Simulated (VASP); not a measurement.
Set up this calculation in VASP 6.6.1, as the native input.

```
Task                   : relaxation of cell and atoms
Functional             : PBEsol
Potentials or basis    : VASP PAW PBE potentials, release 64 (Se)
Cutoff                 : 500 eV
k mesh                 : 20 × 20 × 20
Occupations            : gaussian, width 0.1 eV
Spin                   : no spin polarisation
Target pressure        : 187.5 GPa
Dipole correction      : no
Further INCAR settings : ALGO = Normal; EDIFF = 1e-07; IBRION = 2; EDIFFG = -0.004; NSW = 70; ISIF = 3
```

The structure of Se lies in POSCAR:

```
Se
1.0
   -1.3852623849      1.3852623849      1.3852623849
    1.3852623849     -1.3852623849      1.3852623849
    1.3852623849      1.3852623849     -1.3852623849
Se
1
Direct
    0.0000000000      0.0000000000      0.0000000000
```

This isn't the form of Se at room conditions, which is trigonal, of chains.

These files were run (other wordings do the same):

INCAR

```
SYSTEM = Se
PREC = Accurate ; ENCUT = 500
EDIFF = 1E-7 ; ISMEAR = 0
SIGMA = 0.1 ; LREAL = .FALSE.
LASPH = .TRUE. ; NELM = 120
ALGO = Normal ; ISIF = 3
LWAVE = .FALSE. ; LCHARG = .FALSE.
GGA = PS ; IBRION = 2
NSW = 70 ; EDIFFG = -0.004
PSTRESS = 1875.0 ; GGA_COMPAT = .FALSE.
NELMIN = 4
```

KPOINTS

```
Automatic mesh
0
G
  20 20 20
  0 0 0
```

Potentials or basis: VASP PAW PBE potentials, release 64 (Se).

Command:

```sh
$ cat potpaw_PBE.64/Se/POTCAR > POTCAR
$ mpirun -np 1 vasp_std > vasp.out
```

It gave:

The relaxed volume is 10.69 Å³/atom. The relaxed cell is a = 2.403 Å, b = 2.403 Å, c = 2.403 Å, α = 109.47°, β = 109.47°, γ = 109.47°. The space group after relaxing (to 0.1 Å) is Im-3m (No. 229) and the energy change on relaxing (the run minimises the enthalpy) is -61.6 meV/atom. The ionic steps are 3 and the pressure after relaxing is 187.5 GPa. The band gap on the k mesh is zero (bands 3 and 4 overlap by 16.80 eV).

Caveat: the cell is relaxed towards a set pressure, so the run minimises the enthalpy, not the energy; the PAW data sets were made with another functional, which shifts forces and pressure a little.

It took 25 s on 1 thread of Intel Xeon 8259CL, on a shared host, peak memory 0.14 GiB.
